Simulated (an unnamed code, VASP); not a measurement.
# One calculation of Mo2F3, two programs

```
Mo F
1.0
     4.14050    0.00000    0.00000
     0.00000    4.14050    0.00000
     0.00000    0.00000    4.14050
Mo F
2 3
Cartesian
  2.0703 2.0703 2.0703
  0.0000 0.0000 0.0000
  2.0703 0.0000 0.0000
  0.0000 2.0703 0.0000
  0.0000 0.0000 2.0703
```

Change from the starting cell: species swapped into the Tl2F3 type (Pm-3m, No. 221).

Alike in both runs: task relaxation of cell and atoms; functional PBE; k mesh 4 × 4 × 4; occupations gaussian, width 0.1 eV; collinear spin.

```csv
,VASP,unnamed code
version,VASP 6.6.1,unnamed code
potentials or method,"VASP PAW PBE potentials, release 64 (Mo_sv, F), cutoff 600 eV","scalar-relativistic, plane waves, PAW"
valence electrons in the cell,49,49
```

```tsv
	VASP	unnamed code	unnamed code less VASP
gap on the k mesh at the Fermi level, each at its own relaxed structure (eV)	none	none	-
net moment per atom (μB)	0.33	0.33	+0.001
size of the moment on the site where the two differ most (μB)	2.95	2.08	-0.878
relaxed volume (Å³/atom)	16.33	16.26	-0.068
relaxed cell length with the largest relative difference (Å)	4.339	4.332	-0.0060
```

Site moments also hang on the region over which each program counts them. A gap of «none» marks a metal or a gap that the smearing closes. The unnamed code's warnings: seeded moment not kept.

The k mesh is coarse, so the values compare programs but aren't converged. Noted on VASP's run: the volume moved by over 15 %.

Cost of the runs:

- unnamed code: 13 s of wall time on 1 thread of an Intel Xeon Platinum 8488C (Sapphire Rapids), started by `dft run input.yaml --threads 1 --pin off --max-ram 2560MiB --backend cpu --events-out ev --progress --plain --runs-dir out`.

Each run was timed once on a shared host, so it is rough. The unnamed code's time covers its whole relaxation, of 6 steps. The unnamed code was a development build.
